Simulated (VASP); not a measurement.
# MgO in VASP: single point with PBE+D3(BJ)

Aim: the single point of MgO with PBE+D3(BJ).

Everything below comes from runs of VASP 6.6.1. Logs are shortened: lines on timing, memory, paths and dates and some standing lists are left out, and cuts for length are marked.

## 1. The cell of the first run

The cell holds a slab with vacuum, 4 atoms: a = 3.295 Å, b = 3.295 Å, c = 17.500 Å, α = 90.00°, β = 90.00°, γ = 120.00°.

## 2. Single point, PBE+D3(BJ) (layers slid over each other)

INCAR reads:

```
ALGO = Normal
DIPOL = 0.5 0.5 0.366
EDIFF = 1E-6
ENCUT = 520
GGA = PE
GGA_COMPAT = False
IDIPOL = 3
ISIF = 2
ISMEAR = 0
IVDW = 12
LASPH = True
LCHARG = True
LDIPOL = True
LELF = True
LREAL = False
LVACPOTAV = True
LVHAR = True
LWAVE = False
NBANDS = 16
NELM = 120
NELMDL = -8
PREC = Accurate
SIGMA = 0.05
```

KPOINTS reads:

```
k-points
0
Gamma
  9 9 1
```

POSCAR reads:

```
MgO
1.0
    3.2945170974      0.0000000000      0.0000000000
   -1.6472585487      2.8531354995      0.0000000000
    0.0000000000      0.0000000000     17.5000000000
Mg O
2 2
Direct
    0.3333333333      0.6666666667      0.2571428571
    0.6666666667      0.8333333333      0.4742857143
    0.6666666667      0.3333333333      0.2571428571
    0.3333333333      1.1666666667      0.4742857143
```

Potentials or basis: VASP PAW PBE potentials, release 64 (Mg, O).

The run is started by

```
> cat potpaw_PBE.64/Mg/POTCAR potpaw_PBE.64/O/POTCAR > POTCAR
> mpirun -np 1 vasp_std > vasp.out
```

OUTCAR:

```text
EDIFF = 1E-6
   ENCUT = 520
   GGA = PE
   ISIF = 2
   ISMEAR = 0
   IVDW = 12
   LASPH = True
   LREAL = False
   NELM = 120
   NELMDL = -8
   PREC = Accurate
 IVDW          = 12

 ion  position               nearest neighbor table
   1  0.333  0.667  0.257-   3 1.90   3 1.90   3 1.90
   2  0.667  0.833  0.474-   4 1.90   4 1.90   4 1.90
   3  0.667  0.333  0.257-   1 1.90   1 1.90   1 1.90
   4  0.333  0.167  0.474-   2 1.90   2 1.90   2 1.90

  LATTYP: Found a hexagonal cell.
 ALAT       =     3.2945170974
 C/A-ratio  =     5.3118558753

  Lattice vectors:

 A1 = (   3.2945170974,   0.0000000000,   0.0000000000)
 A2 = (  -1.6472585487,   2.8531354995,   0.0000000000)
 A3 = (   0.0000000000,   0.0000000000,  17.5000000000)

Analysis of symmetry for initial positions (statically):
=====================================================================
 Subroutine PRICEL returns:
 Original cell was already a primitive cell.

 Routine SETGRP: Setting up the symmetry group for a
 hexagonal supercell.

 Subroutine GETGRP returns: Found  4 space group operations
 (whereof  2 operations were pure point group operations)
 out of a pool of 24 trial point group operations.

The static configuration has the point symmetry C_1h.
 The point group associated with its full space group is C_2h.

Analysis of symmetry for dynamics (positions and initial velocities):
=====================================================================
 Subroutine PRICEL returns:
 Original cell was already a primitive cell.

 Routine SETGRP: Setting up the symmetry group for a
 hexagonal supercell.

 Subroutine GETGRP returns: Found  4 space group operations
 (whereof  2 operations were pure point group operations)
 out of a pool of 24 trial point group operations.

The dynamic configuration has the point symmetry C_1h.
 The point group associated with its full space group is C_2h.

 Subroutine INISYM returns: Found  4 space group operations
 (whereof  2 operations are pure point group operations),
 and found     1 'primitive' translations

----------------------------------------------------------------------------------------

                                     Primitive cell

  volume of cell :     164.4948

  direct lattice vectors                    reciprocal lattice vectors
     3.294517097  0.000000000  0.000000000     0.303534621  0.175245795  0.000000000
    -1.647258549  2.853135500  0.000000000     0.000000000  0.350491591  0.000000000
     0.000000000  0.000000000 17.500000000     0.000000000  0.000000000  0.057142857

  length of vectors
[... 95 lines left out ...]
   PSTRESS=    0.0 pullay stress
   NELECT =      16.0000    total number of electrons
   NUPDOWN=      -1.0000    fix difference up-down
   EMIN   =  10.00;   EMAX   =-10.00  energy-range for DOS
   EFERMI =   0.00;   METHOD = LEGACY
   ISMEAR =     0;   SIGMA  =   0.05  broadening in eV -4-tet -1-fermi 0-gaus
   EFERMI_NEDOS =   21; number of points for ismear=-14 and -15
   IALGO  =     38    algorithm
   IMIX   =      4    mixing-type and parameters
     AMIX     =   0.40;   BMIX     =  1.00
     AMIX_MAG =   1.60;   BMIX_MAG =  1.00
  volume/ion in A,a.u.               =      41.12       277.52
  Fermi-wavevector in a.u.,A,eV,Ry     =   0.752889  1.422753  7.712345  0.566841
  Thomas-Fermi vector in A             =   1.850203
   LORBIT       =      0    0 simple, 1 ext, 2 COOP (PROOUT), +10 PAW based schemes
   GGA     = PE    functional components
   LHFCALC =     F    Hartree Fock is set to
   AEXX    =    0.0000 exact exchange contribution
   IVDW    =    12    specifies the selected vdW correction
   LEPSILON=     F    determine dielectric tensor
   LRPA    =     F    only Hartree local field effects (RPA)
 non-spin polarized calculation
 Gauss-broadening in eV      SIGMA  =   0.05
  energy-cutoff  :      520.00
  volume of cell :      164.49
 maximum number of plane-waves:      4470
 NGX is ok and might be reduce to    28
   NGX = 13   NGY = 13   NGZ = 65

 dipolmoment           0.000000      0.000000      0.000068 electrons x Angstroem

 number of electron      15.9999996 magnetization

 dipolmoment           0.000000      0.000000     -0.000000 electrons x Angstroem

 Free energy of the ion-electron system (eV)
  ---------------------------------------------------
  ext. energy  EPLUGINS =         0.00000000
  ---------------------------------------------------
  free energy    TOTEN  =       -21.96474018 eV

  energy without entropy =      -21.96474018  energy(sigma->0) =      -21.96474018

 E-fermi :  -3.3530     XC(G=0):  -3.7996

 val. band max:       -3.5703185348   @ k =   0.3333   0.3333   0.0000
 cond. band min:      -0.6748643277   @ k =   0.0000   0.0000   0.0000
 fundamental gap:      2.8954542071
 Fermi energy:        -3.3530031868

 k-point     1 :       0.0000    0.0000    0.0000
  band No.  band energies     occupation
      1     -19.0308      2.00000
      2     -19.0004      2.00000
      3      -4.9616      2.00000
      4      -4.3157      2.00000
      5      -4.0026      2.00000
      6      -3.9933      2.00000
[... 433 lines left out ...]
      3      -5.7098      2.00000
      4      -5.6092      2.00000
      5      -4.8340      2.00000
      6      -4.7803      2.00000
[... 8 lines left out ...]
     15       6.4625      0.00000
     16       6.8662      0.00000

 [... further k-points ...]

------------------------ aborting loop because EDIFF is reached ----------------------------------------

 Edisp (eV)   -0.44656

 E8    (eV) :    -0.1813

  FORCE on cell =-STRESS in cart. coord.  units (eV):
  Direction    XX          YY          ZZ          XY          YZ          ZX
  --------------------------------------------------------------------------------------
  -------------------------------------------------------------------------------------
  Total      -0.12690    -0.27291    -0.27375     0.12645     0.00855     0.01481
  in kB      -1.23599    -2.65809    -2.66629     1.23157     0.08326     0.14420
  external pressure =       -2.19 kB  Pullay stress =        0.00 kB

 VOLUME and BASIS-vectors are now :
 -----------------------------------------------------------------------------
  energy-cutoff  :      520.00
  volume of cell :      164.49
      direct lattice vectors                 reciprocal lattice vectors
     3.294517097  0.000000000  0.000000000     0.303534621  0.175245795  0.000000000
    -1.647258549  2.853135500  0.000000000     0.000000000  0.350491591  0.000000000
     0.000000000  0.000000000 17.500000000     0.000000000  0.000000000  0.057142857

 POSITION                                       TOTAL-FORCE (eV/Angst)
 -----------------------------------------------------------------------------------
     -0.00000      1.90209      4.50000        -0.024598     -0.014201      0.075734
      0.82363      2.37761      8.30000         0.024598      0.014201     -0.075734
      1.64726      0.95105      4.50000         0.020617      0.011903     -0.016443
      0.82363      0.47552      8.30000        -0.020617     -0.011903      0.016443
 -----------------------------------------------------------------------------------
    total drift:                               -0.000000      0.000000      0.000045

  FREE ENERGIE OF THE ION-ELECTRON SYSTEM (eV)
  ---------------------------------------------------
  free  energy   TOTEN  =       -22.4112985059 eV

  energy  without entropy=      -22.4112985059  energy(sigma->0) =      -22.41129851

 vacuum level on the upper side and lower side of the slab         1.881         1.881
```

OSZICAR:

```text
N       E                     dE             d eps       ncg     rms          rms(c)
DAV:   1     0.114388549366E+03    0.11439E+03   -0.56896E+03   800   0.741E+02
DAV:   2    -0.117549087557E+02   -0.12614E+03   -0.11463E+03  1296   0.176E+02
DAV:   3    -0.282295103591E+02   -0.16475E+02   -0.16379E+02   936   0.751E+01
DAV:   4    -0.284268540868E+02   -0.19734E+00   -0.19730E+00  1064   0.102E+01
[... 14 lines left out ...]
DAV:  19    -0.219646675029E+02   -0.94972E-04   -0.17916E-05   952   0.263E-02    0.916E-03
DAV:  20    -0.219647272011E+02   -0.59698E-04   -0.10139E-05   888   0.184E-02    0.951E-04
DAV:  21    -0.219647366556E+02   -0.94545E-05   -0.40430E-07   760   0.365E-03    0.517E-04
DAV:  22    -0.219647400652E+02   -0.34096E-05   -0.24817E-07   632   0.218E-03    0.865E-05
DAV:  23    -0.219647401804E+02   -0.11528E-06   -0.28503E-08   776   0.709E-04
   1 F= -.22411299E+02 E0= -.22411299E+02  d E =-.444361E-11
```

stdout:

```text
POSCAR found type information on POSCAR MgO
 POSCAR found :  2 types and       4 ions
 scaLAPACK will be used
 LDA part: xc-table for (Slater+PW92), standard interpolation
 POSCAR, INCAR and KPOINTS ok, starting setup
 FFT: planning ... GRIDC
 FFT: planning ... GRID_SOFT
 FFT: planning ... GRID
 WAVECAR not read
 entering main loop
 -----------------------------------------------------------------------------
|                                                                             |
|           W    W    AA    RRRRR   N    N  II  N    N   GGGG   !!!           |
|           W    W   A  A   R    R  NN   N  II  NN   N  G    G  !!!           |
|           W    W  A    A  R    R  N N  N  II  N N  N  G       !!!           |
|           W WW W  AAAAAA  RRRRR   N  N N  II  N  N N  G  GGG   !            |
|           WW  WW  A    A  R   R   N   NN  II  N   NN  G    G                |
|           W    W  A    A  R    R  N    N  II  N    N   GGGG   !!!           |
|                                                                             |
|     Did not find any points to average over, which means that no vacuum     |
|     field-free region was found. Please increase the size of  your cell     |
|     in the dimension of the dipole correction to obtain accurate            |
|     workfunction values.                                                    |
|                                                                             |
 -----------------------------------------------------------------------------
```

Wall time 2.3 min (1 thread of Intel Xeon 8481C, shared host); peak memory 0.34 GiB.

Results:

```
Free energy                : -22.4113 eV
Largest force              : 0.081 eV/Å
Band gap on the k mesh     : 2.90 eV (least direct gap 3.31 eV)
Dispersion energy per atom : -0.112 eV
```

Forces in eV/Å, atoms in the order of the input:
```
Mg  -0.025 -0.014  0.076
Mg   0.025  0.014 -0.076
O    0.021  0.012 -0.016
O   -0.021 -0.012  0.016
```

Caveat: the cell differs from its parent crystal (layers slid over each other).
